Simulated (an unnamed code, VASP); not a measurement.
## MgO: VASP beside the unnamed code

Contents of INCAR:

```
SYSTEM = MgO
PREC     = Accurate       ! precision mode
ENCUT    = 840            ! plane-wave cutoff, eV
EDIFF    = 1E-7           ! SCF threshold, eV
ISMEAR   = -1             ! smearing method
SIGMA    = 0.05           ! smearing width, eV
LREAL    = .False.        ! projectors in reciprocal space
LASPH    = .True.         ! aspherical terms in the spheres
NELM     = 120            ! most SCF steps
ALGO     = Normal         ! electronic algorithm
ISIF     = 3              ! what is computed and relaxed
LWAVE    = .False.        ! write WAVECAR
LCHARG   = .False.        ! write CHGCAR
IBRION   = 2              ! ionic algorithm
NSW      = 60             ! ionic steps
EDIFFG   = -0.005         ! ionic threshold
GGA_COMPAT= .False.      
NELMIN   = 4
```

Contents of KPOINTS:

```
Automatic mesh
0
Gamma
  15 15 15
  0 0 0
```

Contents of POSCAR:

```
MgO
1.0
    0.0000000000      2.1544346900      2.1544346900
    2.1544346900      0.0000000000      2.1544346900
    2.1544346900      2.1544346900      0.0000000000
Mg O
1 1
Direct
    0.0000000000      0.0000000000      0.0000000000
    0.5000000000      0.5000000000      0.5000000000
```

Input for the unnamed code:

```yaml
crystal:
  lattice:
    - [0.0, 2.15443469, 2.15443469]
    - [2.15443469, 0.0, 2.15443469]
    - [2.15443469, 2.15443469, 0.0]
  atoms:
    - { symbol: Mg, position: [0.0, 0.0, 0.0] }
    - { symbol: O, position: [0.5, 0.5, 0.5] }
kpoints:
  mp_grid: { grid: [15, 15, 15] }
scf:
  occupations: { method: fermi_dirac, width: 0.05 }
hamiltonian:
  xc: lda
  pseudopotentials: { kind: paw }
output:
  forces: true
  stress: true
  write_density: true
  write_potential: true
  elf: true
  volumetric_format: npy
relax:
  f_tol: 0.005
  max_steps: 40
  cell: {}
```

Alike in both runs: task relaxation of cell and atoms; functional LDA; k mesh 15 × 15 × 15; occupations fermi-dirac, width 0.05 eV; no spin polarisation.

|  | VASP | unnamed code |
| --- | --- | --- |
| version | VASP 6.6.1 | unnamed code |
| potentials or method | VASP PAW LDA potentials, release 64 (Mg_sv, O) | PAW with the unnamed code's default frozen-core files, scalar-relativistic |
| plane-wave cutoff (eV) | 840 | 420 |
| valence electrons in the cell | 16 | 16 |

The unnamed code gave:

| Property | Result |
| --- | --- |
| gap on the k mesh at the Fermi level, each at its own relaxed structure (eV) | 5.03 |
| relaxed volume (Å³/atom) | 8.99 |
| relaxed length of the cell vector where the two differ most in proportion (Å) | 2.941 |

Estimate VASP's values.

gap on the k mesh at the Fermi level, each at its own relaxed structure (eV): 4.99; relaxed volume (Å³/atom): 9.04; relaxed length of the cell vector where the two differ most in proportion (Å): 2.946.

LDA's correlation is that of Perdew and Zunger in VASP and of Perdew and Wang (1992) in the unnamed code.

Time and hardware:

|  | VASP | unnamed code |
| --- | --- | --- |
| wall time | not given | 10 s |
| run on | 1 core | 1 thread |
| processor | AMD EPYC 7R13 (Zen 3) | Arm Neoverse V2 |
| launch command | `mpirun -np 1 vasp_std > vasp.out` | `dft run input.yaml --threads 1 --pin off --max-ram 2048MiB --backend cpu --events-out ev --progress --plain --runs-dir out` |

Each run was timed once on a host shared with other jobs, which can slow it. The unnamed code's time covers its whole relaxation, of 7 steps. The unnamed code was a development build.
